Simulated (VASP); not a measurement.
# Hf3N2 (Pm-3m) in VASP: single point with PBE

Aim: the single point of Hf3N2 with PBE.

All numbers are computed with VASP 6.6.1; they aren't measurements. Logs are shortened: lines on timing, memory, paths and dates and some standing lists are left out, and cuts for length are marked.

**1. The cell of the first run**

Symmetry: Pm-3m, No. 221, cubic system. Conventional cell: a = 4.408 Å, b = 4.408 Å, c = 4.408 Å, α = 90.00°, β = 90.00°, γ = 90.00°. Within 2.9 Å of Hf (site symmetry 4/mmm) lie 2 N at 2.20 Å. N (site symmetry m-3m) has 6 Hf at 2.20 Å within 2.9 Å. N (site symmetry m-3m) has 12 Hf at 3.12 Å and 8 N at 3.82 Å within 4.1 Å.

**2. Single point, PBE**

Contents of INCAR:

```
SYSTEM = Hf3N2
PREC     = Accurate       ! precision mode
ENCUT    = 520            ! plane-wave cutoff, eV
EDIFF    = 1E-7           ! SCF threshold, eV
ISMEAR   = 0              ! smearing method
SIGMA    = 0.1            ! smearing width, eV
LREAL    = .False.        ! projectors in reciprocal space
LASPH    = .True.         ! aspherical terms in the spheres
NELM     = 80             ! most SCF steps
ALGO     = Normal         ! electronic algorithm
ISIF     = 2              ! what is computed and relaxed
LWAVE    = .False.        ! write WAVECAR
LCHARG   = .False.        ! write CHGCAR
GGA      = PE             ! functional
NBANDS   = 28             ! bands
```

Contents of KPOINTS:

```
Automatic mesh
0
Gamma
  4 4 4
  0 0 0
```

Contents of POSCAR:

```
Hf3N2
1.0
    4.4083299800      0.0000000000      0.0000000000
    0.0000000000      4.4083299800      0.0000000000
    0.0000000000      0.0000000000      4.4083299800
Hf N
3 2
Direct
    0.0000000000      0.5000000000      0.5000000000
    0.5000000000      0.0000000000      0.5000000000
    0.5000000000      0.5000000000      0.0000000000
    0.5000000000      0.5000000000      0.5000000000
    0.0000000000      0.0000000000      0.0000000000
```

Potentials or basis: VASP PAW PBE potentials, release 64 (Hf_pv, N).

Launch:

```console
> cat potpaw_PBE.64/Hf_pv/POTCAR potpaw_PBE.64/N/POTCAR > POTCAR
> mpirun -np 1 vasp_std > vasp.out
```

OUTCAR:

```text
SYSTEM = Hf3N2
   PREC = Accurate
   ENCUT = 520
   EDIFF = 1E-7
   ISMEAR = 0
   LREAL = .False.
   LASPH = .True.
   NELM = 80
   ISIF = 2
   GGA = PE

 ion  position               nearest neighbor table
   1  0.000  0.500  0.500-   4 2.20   4 2.20   2 3.12   3 3.12   2 3.12   2 3.12   3 3.12   3 3.12
                             3 3.12   2 3.12
   2  0.500  0.000  0.500-   4 2.20   4 2.20   1 3.12   3 3.12   1 3.12   3 3.12   3 3.12   3 3.12
                             1 3.12   1 3.12
   3  0.500  0.500  0.000-   4 2.20   4 2.20   1 3.12   1 3.12   2 3.12   2 3.12   2 3.12   2 3.12
                             1 3.12   1 3.12
   4  0.500  0.500  0.500-   1 2.20   2 2.20   3 2.20   3 2.20   2 2.20   1 2.20
   5  0.000  0.000  0.000-

  LATTYP: Found a simple cubic cell.
 ALAT       =     4.4083299800

  Lattice vectors:

 A1 = (   4.4083299800,   0.0000000000,   0.0000000000)
 A2 = (   0.0000000000,   4.4083299800,   0.0000000000)
 A3 = (   0.0000000000,   0.0000000000,   4.4083299800)

Analysis of symmetry for initial positions (statically):
=====================================================================
 Subroutine PRICEL returns:
 Original cell was already a primitive cell.

 Routine SETGRP: Setting up the symmetry group for a
 simple cubic supercell.

 Subroutine GETGRP returns: Found 48 space group operations
 (whereof 48 operations were pure point group operations)
 out of a pool of 48 trial point group operations.

The static configuration has the point symmetry O_h .

Analysis of symmetry for dynamics (positions and initial velocities):
=====================================================================
 Subroutine PRICEL returns:
 Original cell was already a primitive cell.

 Routine SETGRP: Setting up the symmetry group for a
 simple cubic supercell.

 Subroutine GETGRP returns: Found 48 space group operations
 (whereof 48 operations were pure point group operations)
 out of a pool of 48 trial point group operations.

The dynamic configuration has the point symmetry O_h .

 Subroutine INISYM returns: Found 48 space group operations
 (whereof 48 operations are pure point group operations),
 and found     1 'primitive' translations

----------------------------------------------------------------------------------------

                                     Primitive cell

  volume of cell :      85.6687

  direct lattice vectors                    reciprocal lattice vectors
     4.408329980  0.000000000  0.000000000     0.226843273  0.000000000  0.000000000
     0.000000000  4.408329980  0.000000000     0.000000000  0.226843273  0.000000000
     0.000000000  0.000000000  4.408329980     0.000000000  0.000000000  0.226843273

  length of vectors
     4.408329980  4.408329980  4.408329980     0.226843273  0.226843273  0.226843273

  position of ions in fractional coordinates (direct lattice)
     0.000000000  0.500000000  0.500000000
     0.500000000  0.000000000  0.500000000
     0.500000000  0.500000000  0.000000000
     0.500000000  0.500000000  0.500000000
     0.000000000  0.000000000  0.000000000

  ion indices of the primitive-cell ions
   primitive index   ion index
                 1           1
                 2           2
                 3           3
                 4           4
                 5           5

----------------------------------------------------------------------------------------

 KPOINTS: Automatic mesh

Automatic generation of k-mesh.
 Grid dimensions read from file:
 generate k-points for:    4    4    4

 Generating k-lattice:

  Cartesian coordinates                     Fractional coordinates (reciprocal lattice)
     0.056710818  0.000000000  0.000000000     0.250000000  0.000000000  0.000000000
     0.000000000  0.056710818  0.000000000     0.000000000  0.250000000  0.000000000
     0.000000000  0.000000000  0.056710818     0.000000000  0.000000000  0.250000000

  Length of vectors
     0.056710818  0.056710818  0.056710818

  Shift w.r.t. Gamma in fractional coordinates (k-lattice)
     0.000000000  0.000000000  0.000000000

 Subroutine IBZKPT returns following result:
 ===========================================

 Found     10 irreducible k-points:

 Following reciprocal coordinates:
            Coordinates               Weight
  0.000000  0.000000  0.000000      1.000000
  0.250000  0.000000  0.000000      6.000000
  0.500000  0.000000  0.000000      3.000000
  0.250000  0.250000  0.000000     12.000000
  0.500000  0.250000  0.000000     12.000000
  0.500000  0.500000  0.000000      3.000000
  0.250000  0.250000  0.250000      8.000000
  0.500000  0.250000  0.250000     12.000000
  0.500000  0.500000  0.250000      6.000000
  0.500000  0.500000  0.500000      1.000000
   k-points           NKPTS =     10   k-points in BZ     NKDIM =     10   number of bands    NBANDS=     28
   number of dos      NEDOS =    301   number of ions     NIONS =      5
   total plane-waves  NPLWV =  46656
   dimension x,y,z NGX =    36 NGY =   36 NGZ =   36
   dimension x,y,z NGXF=    72 NGYF=   72 NGZF=   72
   ions per type =               3   2
   NGX,Y,Z   is equivalent  to a cutoff of  13.58, 13.58, 13.58 a.u.
   NGXF,Y,Z  is equivalent  to a cutoff of  27.15, 27.15, 27.15 a.u.
 SYSTEM =  Hf3N2
   PREC   = accura    normal or accurate (medium, high low for compatibility)
   ISTART =      0    job   : 0-new  1-cont  2-samecut
   ICHARG =      2    charge: 1-file 2-atom 10-const
   ISPIN  =      1    spin polarized calculation?
   LNONCOLLINEAR =      F non collinear calculations
   LSORBIT =      F    spin-orbit coupling
   LASPH  =      T    aspherical Exc in radial PAW
   ENCUT  =  520.0 eV  38.22 Ry    6.18 a.u.   8.20  8.20  8.20*2*pi/ulx,y,z
   NELM   =     80;   NELMIN=  2; NELMDL= -5     # of ELM steps
   EDIFF  = 0.1E-06   stopping-criterion for ELM
   LREAL  =      F    real-space projection
   EDIFFG = 0.1E-05   stopping-criterion for IOM
   NSW    =      0    number of steps for IOM
   IBRION =     -1    ionic relax: 0-MD 1-quasi-New 2-CG
   NFREE  =      0    steps in history (QN), initial steepest desc. (CG)
   ISIF   =      2    stress and relaxation
   ISYM   =      2    0-nonsym 1-usesym 2-fastsym
   POTIM  = 0.5000    time-step for ionic-motion
   TEBEG  =    0.0;   TEEND  =   0.0 temperature during run
   PSTRESS=    0.0 pullay stress
   NELECT =      40.0000    total number of electrons
   NUPDOWN=      -1.0000    fix difference up-down
   EMIN   =  10.00;   EMAX   =-10.00  energy-range for DOS
   EFERMI =   0.00;   METHOD = LEGACY
   ISMEAR =     0;   SIGMA  =   0.10  broadening in eV -4-tet -1-fermi 0-gaus
   EFERMI_NEDOS =   21; number of points for ismear=-14 and -15
   IALGO  =     38    algorithm
   IMIX   =      4    mixing-type and parameters
     AMIX     =   0.40;   BMIX     =  1.00
     AMIX_MAG =   1.60;   BMIX_MAG =  1.00
  volume/ion in A,a.u.               =      17.13       115.62
  Fermi-wavevector in a.u.,A,eV,Ry     =   1.270050  2.400046 21.946556  1.613026
  Thomas-Fermi vector in A             =   2.403058
   LORBIT       =      0    0 simple, 1 ext, 2 COOP (PROOUT), +10 PAW based schemes
   GGA     = PE    functional components
   LHFCALC =     F    Hartree Fock is set to
   AEXX    =    0.0000 exact exchange contribution
   IVDW    =     0    specifies the selected vdW correction
   LEPSILON=     F    determine dielectric tensor
   LRPA    =     F    only Hartree local field effects (RPA)
 non-spin polarized calculation
 Gauss-broadening in eV      SIGMA  =   0.10
  energy-cutoff  :      520.00
  volume of cell :       85.67
 maximum number of plane-waves:      2325
 NGX is ok and might be reduce to    36
   NGX = 17   NGY = 17   NGZ = 17

 number of electron      40.0000006 magnetization

 Free energy of the ion-electron system (eV)
  ---------------------------------------------------
  ext. energy  EPLUGINS =         0.00000000
  ---------------------------------------------------
  free energy    TOTEN  =       -45.16139761 eV

  energy without entropy =      -45.13801372  energy(sigma->0) =      -45.14970567

 E-fermi :   4.8836     XC(G=0): -11.1270

 val. band max:        4.8745150997   @ k =   0.5000   0.2500   0.0000
 cond. band min:       4.9878196249   @ k =   0.5000   0.5000   0.2500
 fundamental gap:      0.1133045252
 Fermi energy:         4.8835571562

 k-point     1 :       0.0000    0.0000    0.0000
  band No.  band energies     occupation
      1     -26.6221      2.00000
      2     -26.6221      2.00000
      3     -26.6221      2.00000
      4     -26.1998      2.00000
      5     -26.1998      2.00000
      6     -26.1998      2.00000
[... 20 lines left out ...]
     27       8.7926      0.00000
     28       8.7926      0.00000

 k-point     2 :       0.2500    0.0000    0.0000
  band No.  band energies     occupation
      1     -26.5718      2.00000
      2     -26.5718      2.00000
      3     -26.5467      2.00000
      4     -26.2183      2.00000
      5     -26.2183      2.00000
      6     -26.2051      2.00000
[... 20 lines left out ...]
     27       8.4419      0.00000
     28       8.8034      0.00000

 k-point     3 :       0.5000    0.0000    0.0000
  band No.  band energies     occupation
      1     -26.5050      2.00000
      2     -26.5050      2.00000
      3     -26.3534      2.00000
      4     -26.3241      2.00000
      5     -26.2549      2.00000
      6     -26.2549      2.00000
[... 20 lines left out ...]
     27       7.7487      0.00000
     28       7.7487      0.00000

 k-point     4 :       0.2500    0.2500    0.0000
  band No.  band energies     occupation
      1     -26.6417      2.00000
      2     -26.5175      2.00000
      3     -26.4073      2.00000
      4     -26.3377      2.00000
      5     -26.2269      2.00000
      6     -26.1809      2.00000
[... 144 lines left out ...]
     27       7.7009      0.00000
     28       8.3331      0.00000

 k-point     9 :       0.5000    0.5000    0.2500
  band No.  band energies     occupation
      1     -26.9224      2.00000
      2     -26.5238      2.00000
      3     -26.4461      2.00000
      4     -26.4461      2.00000
      5     -26.0931      2.00000
      6     -26.0728      2.00000
[... 20 lines left out ...]
     27       8.0826      0.00000
     28       8.6650      0.00000

 k-point    10 :       0.5000    0.5000    0.5000
  band No.  band energies     occupation
      1     -27.0552      2.00000
      2     -26.5227      2.00000
      3     -26.5227      2.00000
      4     -26.5227      2.00000
      5     -25.9948      2.00000
      6     -25.9948      2.00000
[... 20 lines left out ...]
     27       9.3295      0.00000
     28       9.3295      0.00000

------------------------ aborting loop because EDIFF is reached ----------------------------------------

  FORCE on cell =-STRESS in cart. coord.  units (eV):
  Direction    XX          YY          ZZ          XY          YZ          ZX
  --------------------------------------------------------------------------------------
  -------------------------------------------------------------------------------------
  Total       -4.1863423     -4.1863423     -4.1863423      0.0000000      0.0000000     -0.0000000
  in kB      -78.2930178    -78.2930178    -78.2930178      0.0000000      0.0000000     -0.0000000
  external PRESSURE =     -78.2930178 kB  Pullay stress =       0.0000000 kB

 VOLUME and BASIS-vectors are now :
 -----------------------------------------------------------------------------
  energy-cutoff  :      520.00
  volume of cell :       85.67
      direct lattice vectors                 reciprocal lattice vectors
     4.408329980  0.000000000  0.000000000     0.226843273  0.000000000  0.000000000
     0.000000000  4.408329980  0.000000000     0.000000000  0.226843273  0.000000000
     0.000000000  0.000000000  4.408329980     0.000000000  0.000000000  0.226843273

 POSITION                                       TOTAL-FORCE (eV/Angst)
 -----------------------------------------------------------------------------------
      0.00000      2.20416      2.20416         0.000000      0.000000      0.000000
      2.20416      0.00000      2.20416         0.000000      0.000000      0.000000
      2.20416      2.20416      0.00000         0.000000      0.000000      0.000000
      2.20416      2.20416      2.20416         0.000000      0.000000      0.000000
      0.00000      0.00000      0.00000         0.000000      0.000000      0.000000
 -----------------------------------------------------------------------------------
    total drift:                                0.000000      0.000000      0.000000

  FREE ENERGIE OF THE ION-ELECTRON SYSTEM (eV)
  ---------------------------------------------------
  free  energy   TOTEN  =       -45.1613976109 eV

  energy  without entropy=      -45.1380137218  energy(sigma->0) =      -45.14970567
```

Run time: 28 s. Hardware: 1 thread of AMD EPYC 7R43 (Zen 3), shared host; peak memory 0.17 GiB.

Results:

| Quantity | Value |
| --- | --- |
| Free energy | -45.1614 eV |
| Pressure | -7.8 GPa |
| Band gap on the k mesh | zero (band 20 reaches 5.36 eV, above the bottom of band 21 at 3.04 eV) |

Caveat: spin-orbit coupling is left out, which moves the levels of the heavy elements.
